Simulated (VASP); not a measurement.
# GaN (P6_3mc) in VASP: a series of runs

The runs below take GaN through single point, with PBE, r2SCAN.

Everything below comes from runs of VASP 6.6.1. Logs are shortened: lines on timing, memory, paths and dates and some standing lists are left out, and cuts for length are marked.

## (1) The cell of the first run

Symmetry: P6_3mc, No. 186, hexagonal system. Conventional cell: a = 3.219 Å, b = 3.219 Å, c = 5.244 Å, α = 90.00°, β = 90.00°, γ = 120.00°. Within 2.6 Å of Ga (site symmetry 3m) lie 4 N at 1.97 to 1.98 Å. Within 2.6 Å of N (site symmetry 3m) lie 4 Ga at 1.97 to 1.98 Å.

## (2) Single point, PBE

INCAR reads:

```
SYSTEM = GaN
PREC = Accurate
ENCUT = 600
EDIFF = 1E-6
ISMEAR = 0
SIGMA = 0.01
LREAL = .FALSE.
LASPH = .TRUE.
NELM = 120
ALGO = Normal
ISIF = 2
LWAVE = .FALSE.
LCHARG = .FALSE.
GGA = PE
NBANDS = 26
GGA_COMPAT = .FALSE.
```

KPOINTS reads:

```
Automatic mesh
0
G
  10 10 5
  0 0 0
```

POSCAR reads:

```
GaN
1.0
    3.2186213459      0.0000000000      0.0000000000
   -1.6093106730      2.7874078507      0.0000000000
    0.0000000000      0.0000000000      5.2435339944
Ga N
2 2
Direct
    0.6666666667      0.3333333333      0.4991368701
    0.3333333333      0.6666666667      0.9991368701
    0.6666666667      0.3333333333      0.8758631301
    0.3333333333      0.6666666667      0.3758631300
```

Potentials or basis: VASP PAW PBE potentials, release 64 (Ga_d, N).

Launch:

```
> cat potpaw_PBE.64/Ga_d/POTCAR potpaw_PBE.64/N/POTCAR > POTCAR
> mpirun -np 1 vasp_std > vasp.out
```

OUTCAR:

```text
SYSTEM = GaN
   PREC = Accurate
   ENCUT = 600
   EDIFF = 1E-6
   ISMEAR = 0
   LREAL = .FALSE.
   LASPH = .TRUE.
   NELM = 120
   ISIF = 2
   GGA = PE

 ion  position               nearest neighbor table
   1  0.667  0.333  0.499-   4 1.97   4 1.97   4 1.97   3 1.98
   2  0.333  0.667  0.999-   3 1.97   3 1.97   3 1.97   4 1.98
   3  0.667  0.333  0.876-   2 1.97   2 1.97   2 1.97   1 1.98
   4  0.333  0.667  0.376-   1 1.97   1 1.97   1 1.97   2 1.98

  LATTYP: Found a hexagonal cell.
 ALAT       =     3.2186213459
 C/A-ratio  =     1.6291242215

  Lattice vectors:

 A1 = (   3.2186213459,   0.0000000000,   0.0000000000)
 A2 = (  -1.6093106730,   2.7874078507,   0.0000000000)
 A3 = (   0.0000000000,   0.0000000000,   5.2435339944)

Analysis of symmetry for initial positions (statically):
=====================================================================
 Subroutine PRICEL returns:
 Original cell was already a primitive cell.

 Routine SETGRP: Setting up the symmetry group for a
 hexagonal supercell.

 Subroutine GETGRP returns: Found 12 space group operations
 (whereof  6 operations were pure point group operations)
 out of a pool of 24 trial point group operations.

The static configuration has the point symmetry C_3v.
 The point group associated with its full space group is C_6v.

Analysis of symmetry for dynamics (positions and initial velocities):
=====================================================================
 Subroutine PRICEL returns:
 Original cell was already a primitive cell.

 Routine SETGRP: Setting up the symmetry group for a
 hexagonal supercell.

 Subroutine GETGRP returns: Found 12 space group operations
 (whereof  6 operations were pure point group operations)
 out of a pool of 24 trial point group operations.

The dynamic configuration has the point symmetry C_3v.
 The point group associated with its full space group is C_6v.

 Subroutine INISYM returns: Found 12 space group operations
 (whereof  6 operations are pure point group operations),
 and found     1 'primitive' translations

----------------------------------------------------------------------------------------

                                     Primitive cell

  volume of cell :      47.0429

  direct lattice vectors                    reciprocal lattice vectors
     3.218621346  0.000000000  0.000000000     0.310692030  0.179378127  0.000000000
    -1.609310673  2.787407851  0.000000000     0.000000000  0.358756254  0.000000000
     0.000000000  0.000000000  5.243533994     0.000000000  0.000000000  0.190711074

  length of vectors
     3.218621346  3.218621346  5.243533994     0.358756254  0.358756254  0.190711074

  position of ions in fractional coordinates (direct lattice)
     0.666666667  0.333333333  0.499136870
     0.333333333  0.666666667  0.999136870
     0.666666667  0.333333333  0.875863130
     0.333333333  0.666666667  0.375863130

  ion indices of the primitive-cell ions
   primitive index   ion index
                 1           1
                 2           2
                 3           3
                 4           4

----------------------------------------------------------------------------------------

 KPOINTS: Automatic mesh

Automatic generation of k-mesh.
 Grid dimensions read from file:
 generate k-points for:   10   10    5

 Generating k-lattice:

  Cartesian coordinates                     Fractional coordinates (reciprocal lattice)
     0.031069203  0.017937813  0.000000000     0.100000000  0.000000000  0.000000000
     0.000000000  0.035875625  0.000000000     0.000000000  0.100000000  0.000000000
     0.000000000  0.000000000  0.038142215     0.000000000  0.000000000  0.200000000

  Length of vectors
     0.035875625  0.035875625  0.038142215

  Shift w.r.t. Gamma in fractional coordinates (k-lattice)
     0.000000000  0.000000000  0.000000000

 Subroutine IBZKPT returns following result:
 ===========================================

 Found     42 irreducible k-points:

 Following reciprocal coordinates:
            Coordinates               Weight
  0.000000  0.000000  0.000000      1.000000
  0.100000 -0.000000  0.000000      6.000000
  0.200000 -0.000000  0.000000      6.000000
  0.300000  0.000000  0.000000      6.000000
  0.400000  0.000000  0.000000      6.000000
  0.500000  0.000000  0.000000      3.000000
[... 16 lines left out ...]
  0.300000  0.100000  0.200000     24.000000
  0.400000  0.100000  0.200000     24.000000
 [... further k-points ...]
   k-points           NKPTS =     42   k-points in BZ     NKDIM =     42   number of bands    NBANDS=     26
   number of dos      NEDOS =    301   number of ions     NIONS =      4
   total plane-waves  NPLWV =  32928
   dimension x,y,z NGX =    28 NGY =   28 NGZ =   42
   dimension x,y,z NGXF=    56 NGYF=   56 NGZF=   84
   ions per type =               2   2
   NGX,Y,Z   is equivalent  to a cutoff of  14.46, 14.46, 13.32 a.u.
   NGXF,Y,Z  is equivalent  to a cutoff of  28.92, 28.92, 26.63 a.u.
 SYSTEM =  GaN
   PREC   = accura    normal or accurate (medium, high low for compatibility)
   ISTART =      0    job   : 0-new  1-cont  2-samecut
   ICHARG =      2    charge: 1-file 2-atom 10-const
   ISPIN  =      1    spin polarized calculation?
   LNONCOLLINEAR =      F non collinear calculations
   LSORBIT =      F    spin-orbit coupling
   LASPH  =      T    aspherical Exc in radial PAW
   ENCUT  =  600.0 eV  44.10 Ry    6.64 a.u.   6.43  6.43 10.47*2*pi/ulx,y,z
   NELM   =    120;   NELMIN=  2; NELMDL= -5     # of ELM steps
   EDIFF  = 0.1E-05   stopping-criterion for ELM
   LREAL  =      F    real-space projection
[... 7 lines left out ...]
   TEBEG  =    0.0;   TEEND  =   0.0 temperature during run
   PSTRESS=    0.0 pullay stress
   NELECT =      36.0000    total number of electrons
   NUPDOWN=      -1.0000    fix difference up-down
   EMIN   =  10.00;   EMAX   =-10.00  energy-range for DOS
   EFERMI =   0.00;   METHOD = LEGACY
   ISMEAR =     0;   SIGMA  =   0.01  broadening in eV -4-tet -1-fermi 0-gaus
   EFERMI_NEDOS =   21; number of points for ismear=-14 and -15
   IALGO  =     38    algorithm
   IMIX   =      4    mixing-type and parameters
     AMIX     =   0.40;   BMIX     =  1.00
     AMIX_MAG =   1.60;   BMIX_MAG =  1.00
  volume/ion in A,a.u.               =      11.76        79.37
  Fermi-wavevector in a.u.,A,eV,Ry     =   1.497422  2.829717 30.507965  2.242272
  Thomas-Fermi vector in A             =   2.609312
   LORBIT       =      0    0 simple, 1 ext, 2 COOP (PROOUT), +10 PAW based schemes
   GGA     = PE    functional components
   LHFCALC =     F    Hartree Fock is set to
   AEXX    =    0.0000 exact exchange contribution
   IVDW    =     0    specifies the selected vdW correction
   LEPSILON=     F    determine dielectric tensor
   LRPA    =     F    only Hartree local field effects (RPA)
 non-spin polarized calculation
 Gauss-broadening in eV      SIGMA  =   0.01
  energy-cutoff  :      600.00
  volume of cell :       47.04
 maximum number of plane-waves:      1591
 NGX is ok and might be reduce to    28

 number of electron      36.0000002 magnetization

 Free energy of the ion-electron system (eV)
  ---------------------------------------------------
  ext. energy  EPLUGINS =         0.00000000
  ---------------------------------------------------
  free energy    TOTEN  =       -24.33071292 eV

  energy without entropy =      -24.33071292  energy(sigma->0) =      -24.33071292

 E-fermi :   5.0864     XC(G=0): -11.5139

 val. band max:        5.0061037898   @ k =   0.0000   0.0000   0.0000
 cond. band min:       6.7206987904   @ k =   0.0000   0.0000   0.0000
 fundamental gap:      1.7145950006
 Fermi energy:         5.0864131516

 k-point     1 :       0.0000    0.0000    0.0000
  band No.  band energies     occupation
      1     -10.7279      2.00000
      2      -9.9053      2.00000
      3      -8.4144      2.00000
      4      -8.4000      2.00000
      5      -8.4000      2.00000
      6      -8.3443      2.00000
[... 18 lines left out ...]
     25      16.4925      0.00000
     26      16.4925      0.00000

 k-point     2 :       0.1000   -0.0000    0.0000
  band No.  band energies     occupation
      1     -10.6363      2.00000
      2      -9.8832      2.00000
      3      -8.4051      2.00000
      4      -8.3870      2.00000
      5      -8.3666      2.00000
      6      -8.3334      2.00000
[... 18 lines left out ...]
     25      16.0684      0.00000
     26      16.7014      0.00000

 k-point     3 :       0.2000   -0.0000    0.0000
  band No.  band energies     occupation
      1     -10.4017      2.00000
      2      -9.8339      2.00000
      3      -8.3762      2.00000
      4      -8.3584      2.00000
      5      -8.3072      2.00000
      6      -8.2796      2.00000
[... 18 lines left out ...]
     25      16.2488      0.00000
     26      17.1635      0.00000

 k-point     4 :       0.3000    0.0000    0.0000
  band No.  band energies     occupation
      1     -10.1390      2.00000
      2      -9.7898      2.00000
      3      -8.3541      2.00000
      4      -8.3377      2.00000
      5      -8.2655      2.00000
      6      -8.2229      2.00000
[... 18 lines left out ...]
     25      16.3148      0.00000
     26      17.7599      0.00000
[... 496 lines left out ...]
      1     -10.1559      2.00000
      2      -9.8152      2.00000
      3      -8.3520      2.00000
      4      -8.3416      2.00000
      5      -8.2934      2.00000
      6      -8.2675      2.00000
[... 18 lines left out ...]
     25      15.9210      0.00000
     26      17.3305      0.00000

 k-point    23 :       0.3000    0.1000    0.2000
  band No.  band energies     occupation
      1      -9.9687      2.00000
      2      -9.7759      2.00000
      3      -8.3451      2.00000
      4      -8.3298      2.00000
      5      -8.2679      2.00000
      6      -8.2170      2.00000
[... 18 lines left out ...]
     25      16.2005      0.00000
     26      17.7399      0.00000

 k-point    24 :       0.4000    0.1000    0.2000
  band No.  band energies     occupation
      1      -9.8770      2.00000
      2      -9.7599      2.00000
      3      -8.3518      2.00000
      4      -8.3236      2.00000
      5      -8.2587      2.00000
      6      -8.2071      2.00000
[... 18 lines left out ...]
     25      16.7207      0.00000
     26      18.0548      0.00000

 [... further k-points ...]

------------------------ aborting loop because EDIFF is reached ----------------------------------------

  FORCE on cell =-STRESS in cart. coord.  units (eV):
  Direction    XX          YY          ZZ          XY          YZ          ZX
  --------------------------------------------------------------------------------------
  -------------------------------------------------------------------------------------
  Total       -0.0221224     -0.0221224     -0.0118165      0.0000000      0.0000000      0.0000000
  in kB       -0.7534381     -0.7534381     -0.4024436      0.0000000      0.0000000      0.0000000
  external PRESSURE =      -0.6364399 kB  Pullay stress =       0.0000000 kB

 VOLUME and BASIS-vectors are now :
 -----------------------------------------------------------------------------
  energy-cutoff  :      600.00
  volume of cell :       47.04
      direct lattice vectors                 reciprocal lattice vectors
     3.218621346  0.000000000  0.000000000     0.310692030  0.179378127  0.000000000
    -1.609310673  2.787407851  0.000000000     0.000000000  0.358756254  0.000000000
     0.000000000  0.000000000  5.243533994     0.000000000  0.000000000  0.190711074

 POSITION                                       TOTAL-FORCE (eV/Angst)
 -----------------------------------------------------------------------------------
      1.60931      0.92914      2.61724         0.000000     -0.000000     -0.000095
     -0.00000      1.85827      5.23901        -0.000000      0.000000     -0.000095
      1.60931      0.92914      4.59262         0.000000     -0.000000      0.000095
     -0.00000      1.85827      1.97085        -0.000000      0.000000      0.000095
 -----------------------------------------------------------------------------------
    total drift:                                0.000000      0.000001      0.000293

  FREE ENERGIE OF THE ION-ELECTRON SYSTEM (eV)
  ---------------------------------------------------
  free  energy   TOTEN  =       -24.3307129165 eV

  energy  without entropy=      -24.3307129165  energy(sigma->0) =      -24.33071292
```

Wall time 2.7 min (1 thread of AMD EPYC, shared host); peak memory 0.17 GiB.

Results:

| Quantity | Value |
| --- | --- |
| Free energy | -24.3307 eV |
| Pressure | -0.1 GPa |
| Band gap on the k mesh | 1.71 eV |

Levels at points of the mesh, in eV from the valence-band top:
```
           k point  band 14  band 15  band 16  band 17  band 18  band 19  band 20  band 21  band 22  band 23
(0.00, 0.00, 0.00)    -1.00    -1.00    -0.04     0.00     0.00     1.71     4.06     9.02     9.73     9.73
(0.50, 0.00, 0.00)    -5.19    -4.06    -2.64    -2.11    -0.96     4.98     5.37     5.98     8.34    10.16
```

## (3) Single point, PBE

INCAR reads:

```
PREC     = Accurate       # precision mode
ENCUT    = 600            # plane-wave cutoff, eV
EDIFF    = 1E-6           # SCF threshold, eV
ISMEAR   = -1             # smearing method
SIGMA    = 0.01           # smearing width, eV
LREAL    = F              # projectors in reciprocal space
LASPH    = T              # aspherical terms in the spheres
NELM     = 120            # most SCF steps
ALGO     = Normal         # electronic algorithm
ISIF     = 2              # what is computed and relaxed
LWAVE    = F              # write WAVECAR
LCHARG   = F              # write CHGCAR
GGA      = PE             # functional
NBANDS   = 26             # bands
GGA_COMPAT= F
```

KPOINTS reads:

```
regular mesh
0
Gamma
  10 10 5
```

POSCAR is that of step 2.

Potentials or basis: VASP PAW PBE potentials, release 64 (Ga_d, N).

Launch:

```
> cat potpaw_PBE.64/Ga_d/POTCAR potpaw_PBE.64/N/POTCAR > POTCAR
> mpirun -np 1 vasp_std > vasp.out
```

Wall time 2.3 min (1 thread of AMD EPYC, shared host); peak memory 0.17 GiB.

The run converged. Its results:

| Item | Value |
| --- | --- |
| Free energy | -24.3307 eV |
| Pressure | -0.1 GPa |
| Band gap on the k mesh | 1.71 eV |

Levels at points of the mesh, in eV from the valence-band top:
| k point | band 16 | band 17 | band 18 | band 19 | band 20 | band 21 |
| --- | --- | --- | --- | --- | --- | --- |
| (0.00, 0.00, 0.00) | -0.04 | 0.00 | 0.00 | 1.71 | 4.06 | 9.02 |
| (0.50, 0.00, 0.00) | -2.64 | -2.11 | -0.96 | 4.98 | 5.37 | 5.98 |

(Continued in part 2 of 2.)
